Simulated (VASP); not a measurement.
Write the native input for VASP 6.6.1 that does the following.

* Task: single point
* Functional: PBE
* Potentials or basis: VASP PAW PBE potentials, release 64 (Cs_sv, I)
* Cutoff: 500 eV
* k mesh: 6 × 6 × 6
* Occupations: gaussian, width 0.01 eV
* Spin: no spin polarisation
* Dipole correction: no
* Further INCAR settings: ALGO = Normal; EDIFF = 1e-06; NBANDS = 15

The structure of CsI lies in POSCAR:

```
CsI
1.0
    0.0000000000      3.7234826021      3.7234826021
    3.7234826021      0.0000000000      3.7234826021
    3.7234826021      3.7234826021      0.0000000000
Cs I
1 1
Direct
    0.0000000000      0.0000000000      0.0000000000
    0.5000000000      0.5000000000      0.5000000000
```

One way to write it, as run:

INCAR

```
SYSTEM = CsI
PREC     = Accurate       ! precision mode
ENCUT    = 500            ! plane-wave cutoff, eV
EDIFF    = 1E-6           ! SCF threshold, eV
ISMEAR   = 0              ! smearing method
SIGMA    = 0.01           ! smearing width, eV
LREAL    = .False.        ! projectors in reciprocal space
LASPH    = .True.         ! aspherical terms in the spheres
NELM     = 120            ! most SCF steps
ALGO     = Normal         ! electronic algorithm
ISIF     = 2              ! what is computed and relaxed
LWAVE    = .False.        ! write WAVECAR
LCHARG   = .False.        ! write CHGCAR
GGA      = PE             ! functional
NBANDS   = 15             ! bands
GGA_COMPAT= .False.
```

KPOINTS

```
Automatic mesh
0
Gamma
  6 6 6
  0 0 0
```

Potentials or basis: VASP PAW PBE potentials, release 64 (Cs_sv, I).

Command:

```sh
$ cat potpaw_PBE.64/Cs_sv/POTCAR potpaw_PBE.64/I/POTCAR > POTCAR
$ mpirun -np 1 vasp_std > vasp.out
```

Results of the run:

```json
{"Pressure": "2.0 GPa", "Band gap on the k mesh": "4.21 eV, direct"}
```

Caveat: spin-orbit coupling is left out, which moves the levels of the heavy elements.

It took 48 s on 1 thread of Intel Xeon 8259CL, on a shared host, peak memory 0.24 GiB.
